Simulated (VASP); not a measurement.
# Ge3Pd in VASP: notebook, part 3 of 3

VASP 6.6.1. Earlier steps stand in the parts before.

### Step 6. Single point, PBE

This run uses another cell than the first one, of 16.70 Å³/atom.

Contents of INCAR:

```
SYSTEM = Ge3Pd
ALGO     = Normal         ! electronic algorithm
EDIFF    = 1E-7           ! SCF threshold, eV
ENCUT    = 520            ! plane-wave cutoff, eV
GGA      = PE             ! functional
ISIF     = 2              ! what is computed and relaxed
ISMEAR   = -1             ! smearing method
LASPH    = .True.         ! aspherical terms in the spheres
LCHARG   = .False.        ! write CHGCAR
LREAL    = .False.        ! projectors in reciprocal space
LWAVE    = .False.        ! write WAVECAR
NBANDS   = 34             ! bands
NELM     = 60             ! most SCF steps
PREC     = Accurate       ! precision mode
SIGMA    = 0.05           ! smearing width, eV
```

Contents of KPOINTS:

```
k-points
0
Gamma
  7 7 7
  0 0 0
```

Contents of POSCAR:

```
Ge3Pd
1.0
    4.0574681928      0.0000000000      0.0000000000
    0.0000000000      4.0574681928      0.0000000000
    0.0000000000      0.0000000000      4.0574681928
Pd Ge
1 3
Direct
    0.0000000000      0.0000000000      0.0000000000
    0.5000000000      0.5000000000      0.0000000000
    0.5000000000      0.0000000000      0.5000000000
    0.0000000000      0.5000000000      0.5000000000
```

Potentials or basis: VASP PAW PBE potentials, release 64 (Pd, Ge_d).

Launch:

```console
cat potpaw_PBE.64/Pd/POTCAR potpaw_PBE.64/Ge_d/POTCAR > POTCAR
mpirun -np 1 vasp_std > vasp.out
```

OUTCAR:

```text
SYSTEM = Ge3Pd
   EDIFF = 1E-7
   ENCUT = 520
   GGA = PE
   ISIF = 2
   ISMEAR = -1
   LASPH = .True.
   LREAL = .False.
   NELM = 60
   PREC = Accurate

 ion  position               nearest neighbor table
   1  0.000  0.000  0.000-   2 2.87   3 2.87   4 2.87   3 2.87   4 2.87   2 2.87   4 2.87   4 2.87
                             2 2.87   3 2.87   3 2.87   2 2.87
   2  0.500  0.500  0.000-   1 2.87   3 2.87   4 2.87   3 2.87   4 2.87   1 2.87   3 2.87   3 2.87
                             1 2.87   4 2.87   4 2.87   1 2.87
   3  0.500  0.000  0.500-   1 2.87   2 2.87   4 2.87   1 2.87   2 2.87   2 2.87   4 2.87   2 2.87
                             1 2.87   4 2.87   1 2.87   4 2.87
   4  0.000  0.500  0.500-   1 2.87   2 2.87   3 2.87   1 2.87   2 2.87   1 2.87   3 2.87   1 2.87
                             2 2.87   3 2.87   2 2.87   3 2.87

  LATTYP: Found a simple cubic cell.
 ALAT       =     4.0574681928

  Lattice vectors:

 A1 = (   4.0574681928,   0.0000000000,   0.0000000000)
 A2 = (   0.0000000000,   4.0574681928,   0.0000000000)
 A3 = (   0.0000000000,   0.0000000000,   4.0574681928)

Analysis of symmetry for initial positions (statically):
=====================================================================
 Subroutine PRICEL returns:
 Original cell was already a primitive cell.

 Routine SETGRP: Setting up the symmetry group for a
 simple cubic supercell.

 Subroutine GETGRP returns: Found 48 space group operations
 (whereof 48 operations were pure point group operations)
 out of a pool of 48 trial point group operations.

The static configuration has the point symmetry O_h .

Analysis of symmetry for dynamics (positions and initial velocities):
=====================================================================
 Subroutine PRICEL returns:
 Original cell was already a primitive cell.

 Routine SETGRP: Setting up the symmetry group for a
 simple cubic supercell.

 Subroutine GETGRP returns: Found 48 space group operations
 (whereof 48 operations were pure point group operations)
 out of a pool of 48 trial point group operations.

The dynamic configuration has the point symmetry O_h .

 Subroutine INISYM returns: Found 48 space group operations
 (whereof 48 operations are pure point group operations),
 and found     1 'primitive' translations

----------------------------------------------------------------------------------------

                                     Primitive cell

  volume of cell :      66.7983

  direct lattice vectors                    reciprocal lattice vectors
     4.057468193  0.000000000  0.000000000     0.246459110  0.000000000  0.000000000
     0.000000000  4.057468193  0.000000000     0.000000000  0.246459110  0.000000000
     0.000000000  0.000000000  4.057468193     0.000000000  0.000000000  0.246459110

  length of vectors
     4.057468193  4.057468193  4.057468193     0.246459110  0.246459110  0.246459110

  position of ions in fractional coordinates (direct lattice)
     0.000000000  0.000000000  0.000000000
     0.500000000  0.500000000  0.000000000
     0.500000000  0.000000000  0.500000000
     0.000000000  0.500000000  0.500000000

  ion indices of the primitive-cell ions
   primitive index   ion index
                 1           1
[... 25 lines left out ...]
 Subroutine IBZKPT returns following result:
 ===========================================

 Found     20 irreducible k-points:

 Following reciprocal coordinates:
            Coordinates               Weight
  0.000000  0.000000  0.000000      1.000000
  0.142857  0.000000  0.000000      6.000000
  0.285714  0.000000  0.000000      6.000000
  0.428571  0.000000  0.000000      6.000000
  0.142857  0.142857  0.000000     12.000000
  0.285714  0.142857  0.000000     24.000000
[... 12 lines left out ...]
  0.428571  0.428571  0.285714     24.000000
  0.428571  0.428571  0.428571      8.000000
   k-points           NKPTS =     20   k-points in BZ     NKDIM =     20   number of bands    NBANDS=     34
   number of dos      NEDOS =    301   number of ions     NIONS =      4
   total plane-waves  NPLWV =  27000
   dimension x,y,z NGX =    30 NGY =   30 NGZ =   30
   dimension x,y,z NGXF=    60 NGYF=   60 NGZF=   60
   ions per type =               1   3
   NGX,Y,Z   is equivalent  to a cutoff of  12.29, 12.29, 12.29 a.u.
   NGXF,Y,Z  is equivalent  to a cutoff of  24.58, 24.58, 24.58 a.u.
 SYSTEM =  Ge3Pd
   PREC   = accura    normal or accurate (medium, high low for compatibility)
   ISTART =      0    job   : 0-new  1-cont  2-samecut
   ICHARG =      2    charge: 1-file 2-atom 10-const
   ISPIN  =      1    spin polarized calculation?
   LNONCOLLINEAR =      F non collinear calculations
   LSORBIT =      F    spin-orbit coupling
   LASPH  =      T    aspherical Exc in radial PAW
   ENCUT  =  520.0 eV  38.22 Ry    6.18 a.u.   7.54  7.54  7.54*2*pi/ulx,y,z
   NELM   =     60;   NELMIN=  2; NELMDL= -5     # of ELM steps
   EDIFF  = 0.1E-06   stopping-criterion for ELM
   LREAL  =      F    real-space projection
   EDIFFG = 0.1E-05   stopping-criterion for IOM
   NSW    =      0    number of steps for IOM
   IBRION =     -1    ionic relax: 0-MD 1-quasi-New 2-CG
   NFREE  =      0    steps in history (QN), initial steepest desc. (CG)
   ISIF   =      2    stress and relaxation
   ISYM   =      2    0-nonsym 1-usesym 2-fastsym
   POTIM  = 0.5000    time-step for ionic-motion
   TEBEG  =    0.0;   TEEND  =   0.0 temperature during run
   PSTRESS=    0.0 pullay stress
   NELECT =      52.0000    total number of electrons
   NUPDOWN=      -1.0000    fix difference up-down
   EMIN   =  10.00;   EMAX   =-10.00  energy-range for DOS
   EFERMI =   0.00;   METHOD = LEGACY
   ISMEAR =    -1;   SIGMA  =   0.05  broadening in eV -4-tet -1-fermi 0-gaus
   EFERMI_NEDOS =   21; number of points for ismear=-14 and -15
   IALGO  =     38    algorithm
   IMIX   =      4    mixing-type and parameters
     AMIX     =   0.40;   BMIX     =  1.00
     AMIX_MAG =   1.60;   BMIX_MAG =  1.00
  volume/ion in A,a.u.               =      16.70       112.69
  Fermi-wavevector in a.u.,A,eV,Ry     =   1.505986  2.845900 30.857913  2.267993
  Thomas-Fermi vector in A             =   2.616762
   LORBIT       =      0    0 simple, 1 ext, 2 COOP (PROOUT), +10 PAW based schemes
   GGA     = PE    functional components
   LHFCALC =     F    Hartree Fock is set to
   AEXX    =    0.0000 exact exchange contribution
   IVDW    =     0    specifies the selected vdW correction
   LEPSILON=     F    determine dielectric tensor
   LRPA    =     F    only Hartree local field effects (RPA)
 non-spin polarized calculation
  energy-cutoff  :      520.00
  volume of cell :       66.80
 maximum number of plane-waves:      1817
 NGX is ok and might be reduce to    30
   NGX = 15   NGY = 15   NGZ = 15

 number of electron      51.9999891 magnetization

 Free energy of the ion-electron system (eV)
  ---------------------------------------------------
  ext. energy  EPLUGINS =         0.00000000
  ---------------------------------------------------
  free energy    TOTEN  =       -18.40125382 eV

  energy without entropy =      -18.38744367  energy(sigma->0) =      -18.39434874

 E-fermi :   8.3667     XC(G=0): -12.0381

 val. band max:        8.3496612966   @ k =   0.4286   0.4286   0.1429
 cond. band min:       8.4754725926   @ k =   0.4286   0.4286   0.1429
 fundamental gap:      0.1258112960
 Fermi energy:         8.3666873850

 k-point     1 :       0.0000    0.0000    0.0000
  band No.  band energies     occupation
      1     -16.4966      2.00000
      2     -16.4966      2.00000
      3     -16.4966      2.00000
      4     -16.4836      2.00000
      5     -16.4255      2.00000
      6     -16.4255      2.00000
[... 729 lines left out ...]
     33      16.2844      0.00000
     34      20.3519      0.00000

------------------------ aborting loop because EDIFF is reached ----------------------------------------

  FORCE on cell =-STRESS in cart. coord.  units (eV):
  Direction    XX          YY          ZZ          XY          YZ          ZX
  --------------------------------------------------------------------------------------
  -------------------------------------------------------------------------------------
  Total        2.5828066      2.5828066      2.5828066     -0.0000000      0.0000000     -0.0000000
  in kB       61.9493993     61.9493993     61.9493993     -0.0000000      0.0000000     -0.0000000
  external PRESSURE =      61.9493993 kB  Pullay stress =       0.0000000 kB

 VOLUME and BASIS-vectors are now :
 -----------------------------------------------------------------------------
  energy-cutoff  :      520.00
  volume of cell :       66.80
      direct lattice vectors                 reciprocal lattice vectors
     4.057468193  0.000000000  0.000000000     0.246459110  0.000000000  0.000000000
     0.000000000  4.057468193  0.000000000     0.000000000  0.246459110  0.000000000
     0.000000000  0.000000000  4.057468193     0.000000000  0.000000000  0.246459110

 POSITION                                       TOTAL-FORCE (eV/Angst)
 -----------------------------------------------------------------------------------
      0.00000      0.00000      0.00000         0.000000      0.000000      0.000000
      2.02873      2.02873      0.00000         0.000000      0.000000      0.000000
      2.02873      0.00000      2.02873         0.000000      0.000000      0.000000
      0.00000      2.02873      2.02873         0.000000      0.000000      0.000000
 -----------------------------------------------------------------------------------
    total drift:                                0.000000      0.000000     -0.000000

  FREE ENERGIE OF THE ION-ELECTRON SYSTEM (eV)
  ---------------------------------------------------
  free  energy   TOTEN  =       -18.4012538206 eV

  energy  without entropy=      -18.3874436668  energy(sigma->0) =      -18.39434874
```

It took 20 s on 1 thread of Intel Xeon 6975P-C (Granite Rapids), shared host; peak memory 0.18 GiB.

What came out:

```yaml
Free_energy: -18.4013 eV
Pressure: 6.2 GPa
Band_gap_on_the_k_mesh: zero (bands 26 and 27 overlap by 1.73 eV)
```

Levels at points of the mesh, in eV from the Fermi level:
| k point | band 23 | band 24 | band 25 | band 26 | band 27 | band 28 | band 29 | band 30 |
| --- | --- | --- | --- | --- | --- | --- | --- | --- |
| (0.00, 0.00, 0.00) | -2.93 | -2.93 | -1.54 | -1.54 | 0.76 | 3.05 | 3.05 | 3.05 |

Caveat: the cell stands under pressure.

### Step 7. Overview

| level | cell | gap on the mesh (eV) | pressure (GPa) |
| --- | --- | --- | --- |
| PBEsol | a = 4.169 Å, 4 atoms, atomic positions A | none | -6.0 |
| PBEsol | a = 4.197 Å, 4 atoms, atomic positions A | none | -7.3 |
| PBEsol | a = 4.223 Å, 4 atoms, atomic positions A | none | -8.5 |
| PBEsol | a = 4.142 Å, 4 atoms, atomic positions B | none | -4.6 |
| PBE | a = 4.057 Å, 4 atoms, atomic positions A | none | 6.2 |

Alike in all rows: task single point; potentials or basis VASP PAW PBE potentials, release 64 (Pd, Ge_d); no spin polarisation; k mesh 7 × 7 × 7; cutoff (eV) 520; smearing fermi-dirac 0.05 eV.

Caveats: the cell stands under tension (at least some runs); the PAW data sets were made with another functional, which shifts forces and pressure a little (at least some runs); the cell stands under pressure (at least some runs).

Total energies depend on the potentials used, so only differences within one code and one set of settings carry meaning.
